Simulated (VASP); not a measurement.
# ZrNbGe2 (P4/mmm) in VASP: single point with PBE

Aim: the single point of ZrNbGe2 with PBE.

All numbers are computed with VASP 6.6.1; they aren't measurements. Logs are shortened: lines on timing, memory, paths and dates and some standing lists are left out, and cuts for length are marked.

## Step 1: The cell of the first run

It takes space group P4/mmm (No. 123, tetragonal). The conventional cell has a = 3.806 Å, b = 3.806 Å, c = 5.328 Å, α = 90.00°, β = 90.00°, γ = 90.00°. Within 3.5 Å of Zr (site symmetry 4/mmm) lie 6 Ge at 2.66 to 2.69 Å. Nb (site symmetry 4/mmm) has 6 Ge at 2.66 to 2.69 Å within 3.5 Å. Within 3.5 Å of Ge (site symmetry 4/mmm) lie 2 Zr at 2.66 Å and 4 Nb at 2.69 Å. Ge (site symmetry 4/mmm) has 2 Nb at 2.66 Å and 4 Zr at 2.69 Å within 3.5 Å.

The cell was generated, and may not be a known phase.

## Step 2: Single point, PBE, collinear spin

File INCAR:

```
SYSTEM = ZrNbGe2
ALGO = Normal
EDIFF = 1E-6
ENCUT = 500
GGA = PE
GGA_COMPAT = .FALSE.
ISIF = 2
ISMEAR = 0
ISPIN = 2
LASPH = .TRUE.
LCHARG = .FALSE.
LMAXMIX = 4
LORBIT = 11
LREAL = .FALSE.
LWAVE = .FALSE.
MAGMOM = 1 1 0 0
NBANDS = 38
NELM = 200
PREC = Accurate
SIGMA = 0.1
```

File KPOINTS:

```
k-points
0
G
  4 4 4
  0 0 0
```

File POSCAR:

```
ZrNbGe2
1.0
    3.8058065515      0.0000000000      0.0000000000
    0.0000000000      3.8058065515      0.0000000000
    0.0000000000      0.0000000000      5.3284269393
Zr Nb Ge
1 1 2
Direct
    0.0000000000      0.0000000000      0.0000000000
    0.5000000000      0.5000000000      0.5000000000
    0.0000000000      0.0000000000      0.5000000000
    0.5000000000      0.5000000000      0.0000000000
```

Potentials or basis: VASP PAW PBE potentials, release 64 (Zr_sv, Nb_sv, Ge_d).

Started as:

```console
cat potpaw_PBE.64/Zr_sv/POTCAR potpaw_PBE.64/Nb_sv/POTCAR potpaw_PBE.64/Ge_d/POTCAR > POTCAR
mpirun -np 1 vasp_std > vasp.out
```

OUTCAR:

```text
SYSTEM = ZrNbGe2
   EDIFF = 1E-6
   ENCUT = 500
   GGA = PE
   ISIF = 2
   ISMEAR = 0
   ISPIN = 2
   LASPH = .TRUE.
   LORBIT = 11
   LREAL = .FALSE.
   NELM = 200
   PREC = Accurate

 ion  position               nearest neighbor table
   1  0.000  0.000  0.000-   3 2.66   3 2.66   4 2.69   4 2.69   4 2.69   4 2.69
   2  0.500  0.500  0.500-   4 2.66   4 2.66   3 2.69   3 2.69   3 2.69   3 2.69
   3  0.000  0.000  0.500-   1 2.66   1 2.66   2 2.69   2 2.69   2 2.69   2 2.69
   4  0.500  0.500  0.000-   2 2.66   2 2.66   1 2.69   1 2.69   1 2.69   1 2.69

  LATTYP: Found a simple tetragonal cell.
 ALAT       =     3.8058065515
 C/A-ratio  =     1.4000782402

  Lattice vectors:

 A1 = (   3.8058065515,   0.0000000000,   0.0000000000)
 A2 = (   0.0000000000,   3.8058065515,   0.0000000000)
 A3 = (   0.0000000000,   0.0000000000,   5.3284269393)

Analysis of symmetry for initial positions (statically):
=====================================================================
 Subroutine PRICEL returns:
 Original cell was already a primitive cell.

 Routine SETGRP: Setting up the symmetry group for a
 simple tetragonal supercell.

 Subroutine GETGRP returns: Found 16 space group operations
 (whereof 16 operations were pure point group operations)
 out of a pool of 16 trial point group operations.

The static configuration has the point symmetry D_4h.

Analysis of symmetry for dynamics (positions and initial velocities):
=====================================================================
 Subroutine PRICEL returns:
 Original cell was already a primitive cell.

 Routine SETGRP: Setting up the symmetry group for a
 simple tetragonal supercell.

 Subroutine GETGRP returns: Found 16 space group operations
 (whereof 16 operations were pure point group operations)
 out of a pool of 16 trial point group operations.

The dynamic configuration has the point symmetry D_4h.

Analysis of structural, dynamic, and magnetic symmetry:
=====================================================================
 Subroutine PRICEL returns:
 Original cell was already a primitive cell.

 Routine SETGRP: Setting up the symmetry group for a
 simple tetragonal supercell.

 Subroutine GETGRP returns: Found 16 space group operations
 (whereof 16 operations were pure point group operations)
 out of a pool of 16 trial point group operations.

The overall configuration has the point symmetry D_4h.

 Subroutine INISYM returns: Found 16 space group operations
 (whereof 16 operations are pure point group operations),
 and found     1 'primitive' translations

[... 120 lines left out ...]
   LEPSILON=     F    determine dielectric tensor
   LRPA    =     F    only Hartree local field effects (RPA)
 spin polarized calculation
 Gauss-broadening in eV      SIGMA  =   0.10
  energy-cutoff  :      500.00
  volume of cell :       77.18
 maximum number of plane-waves:      1978
 NGX is ok and might be reduce to    28

 number of electron      52.9999951 magnetization       0.4007017

 Free energy of the ion-electron system (eV)
  ---------------------------------------------------
  ext. energy  EPLUGINS =         0.00000000
  ---------------------------------------------------
  free energy    TOTEN  =       -29.34993283 eV

  energy without entropy =      -29.33446927  energy(sigma->0) =      -29.34220105

 E-fermi :   8.8495     XC(G=0): -11.5518

 val. band max:        8.8194141956   @ k =   0.0000   0.0000   0.0000
 cond. band min:       8.8595460027   @ k =   0.5000   0.2500   0.0000
 fundamental gap:      0.0401318071
 Fermi energy:         8.8494505778

 spin component 1

 k-point     1 :       0.0000    0.0000    0.0000
  band No.  band energies     occupation
      1     -46.8638      1.00000
      2     -40.4021      1.00000
      3     -22.9255      1.00000
      4     -22.9255      1.00000
      5     -22.9190      1.00000
      6     -18.5221      1.00000
[... 727 lines left out ...]
     37      18.8184      0.00000
     38      18.8190      0.00000
 Fermi energy:         8.8494505778

 spin component 2

 k-point     1 :       0.0000    0.0000    0.0000
  band No.  band energies     occupation
      1     -46.6963      1.00000
      2     -40.3903      1.00000
      3     -22.7842      1.00000
      4     -22.7058      1.00000
      5     -22.7058      1.00000
      6     -18.5113      1.00000
[... 727 lines left out ...]
     37      18.8574      0.00000
     38      18.8576      0.00000

------------------------ aborting loop because EDIFF is reached ----------------------------------------

  FORCE on cell =-STRESS in cart. coord.  units (eV):
  Direction    XX          YY          ZZ          XY          YZ          ZX
  --------------------------------------------------------------------------------------
  -------------------------------------------------------------------------------------
  Total        0.2395450      0.2395450      0.0144337      0.0000000      0.0000000      0.0000000
  in kB        4.9728486      4.9728486      0.2996367      0.0000000      0.0000000      0.0000000
  external PRESSURE =       3.4151113 kB  Pullay stress =       0.0000000 kB

 VOLUME and BASIS-vectors are now :
 -----------------------------------------------------------------------------
  energy-cutoff  :      500.00
  volume of cell :       77.18
      direct lattice vectors                 reciprocal lattice vectors
     3.805806551  0.000000000  0.000000000     0.262756392  0.000000000  0.000000000
     0.000000000  3.805806551  0.000000000     0.000000000  0.262756392  0.000000000
     0.000000000  0.000000000  5.328426939     0.000000000  0.000000000  0.187672649

 POSITION                                       TOTAL-FORCE (eV/Angst)
 -----------------------------------------------------------------------------------
      0.00000      0.00000      0.00000         0.000000      0.000000      0.000000
      1.90290      1.90290      2.66421         0.000000      0.000000      0.000000
      0.00000      0.00000      2.66421         0.000000      0.000000      0.000000
      1.90290      1.90290      0.00000         0.000000      0.000000      0.000000
 -----------------------------------------------------------------------------------
    total drift:                                0.000000      0.000000      0.000000

  FREE ENERGIE OF THE ION-ELECTRON SYSTEM (eV)
  ---------------------------------------------------
  free  energy   TOTEN  =       -29.3499328254 eV

  energy  without entropy=      -29.3344692738  energy(sigma->0) =      -29.34220105

 total charge

# of ion       s       p       d       tot
------------------------------------------
    1        2.150   5.979   1.718   9.847
    2        2.132   5.986   2.436  10.554
    3        1.149   1.362  10.025  12.536
    4        1.151   1.410  10.017  12.578
--------------------------------------------------
tot          6.582  14.738  24.195  45.515

 magnetization (x)

# of ion       s       p       d       tot
------------------------------------------
    1        0.001   0.001   0.017   0.018
    2        0.005   0.003   0.239   0.246
    3        0.000   0.002   0.008   0.011
    4       -0.000   0.009   0.002   0.011
--------------------------------------------------
tot          0.005   0.015   0.266   0.286
```

stdout:

```text
POSCAR found type information on POSCAR ZrNbGe
 POSCAR found :  3 types and       4 ions
 scaLAPACK will be used
 LDA part: xc-table for (Slater+PW92), standard interpolation
 POSCAR, INCAR and KPOINTS ok, starting setup
 FFT: planning ... GRIDC
 FFT: planning ... GRID_SOFT
 FFT: planning ... GRID
 WAVECAR not read
 entering main loop
```

Wall time 2.5 min (1 thread of Intel Xeon (Emerald Rapids), shared host); peak memory 0.25 GiB.

What came out:

| Item | Value |
| --- | --- |
| Free energy | -29.3499 eV |
| Pressure | 0.3 GPa |
| Net moment | 0.40 μB per cell |
| Site moments | Zr +0.02; Nb +0.25; Ge +0.01 μB |
| Valence electrons inside the program's atomic spheres | Zr 9.85; Nb 10.55; Ge 12.54, 12.58 |

Stress tensor (GPa, compression positive):
```
0.50 0.00 0.00
0.00 0.50 0.00
0.00 0.00 0.03
```

Caveat: the k points lie up to 0.41 Å⁻¹ apart; a moment this small can come from the mesh or the smearing.
